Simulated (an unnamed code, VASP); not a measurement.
## Si2W in VASP and in the unnamed code

```
Si W
1.0
    -1.66146    1.58266    3.94000
     1.58266   -1.66146    3.94000
     1.62934    1.62934   -3.97212
Si W
2 1
Cartesian
  -0.0262 -0.0262 2.6240
  -0.0526 -0.0526 5.2560
  0.0000 0.0000 0.0000
```

Change from the starting cell: equal xy, yz and zx shear strains of -2 %, PAW files.

Alike in both runs: task electric field gradients; functional PBEsol; k mesh 18 × 18 × 18; occupations fermi-dirac, width 0.03 eV; no spin polarisation.

|  | VASP | unnamed code |
| --- | --- | --- |
| version | VASP 6.6.1 | unnamed code |
| potentials or method | VASP PAW PBE potentials, release 64 (Si, W_sv) | PAW with the unnamed code's default frozen-core files, scalar-relativistic |
| plane-wave cutoff (eV) | 520 | 420 |
| valence electrons in the cell | 22 | 22 |

|  | VASP | unnamed code | unnamed code less VASP |
| --- | --- | --- | --- |
| pressure (GPa) | -2.9 | -3.2 | -0.32 |
| traceless stress, the component that is largest in VASP (GPa) | 4.31 | 4.30 | -0.010 |
| rms of the force components (eV/Å) | 0.125 | 0.127 | +0.0018 |
| size of Vzz on the site where it differs most (V/Å²) | 135.0 | 158.2 | +23.25 |

VASP's potentials were made for PBE, not for PBEsol. Atom by atom the forces differ by 0.002 eV/Å (rms over components).

Neither program's run includes spin-orbit coupling.

How long it took:

|  | VASP | unnamed code |
| --- | --- | --- |
| wall time | not given | 42 s |
| run on | 4 cores (one MPI rank each) | 1 thread |
| processor | Intel Xeon Platinum 8259CL (Skylake/Cascade Lake) | Intel Xeon Platinum 8488C (Sapphire Rapids) |
| launch command | `mpirun -np 4 vasp_std > vasp.out` | `dft run input.yaml --threads 1 --pin off --max-ram 4096MiB --backend cpu --events-out ev --progress --plain --runs-dir out` |

Each time is that of a single run on a shared host, so it is rough. A run may also have computed things that aren't shown. The unnamed code was a development build. These times show the scale of the cost.
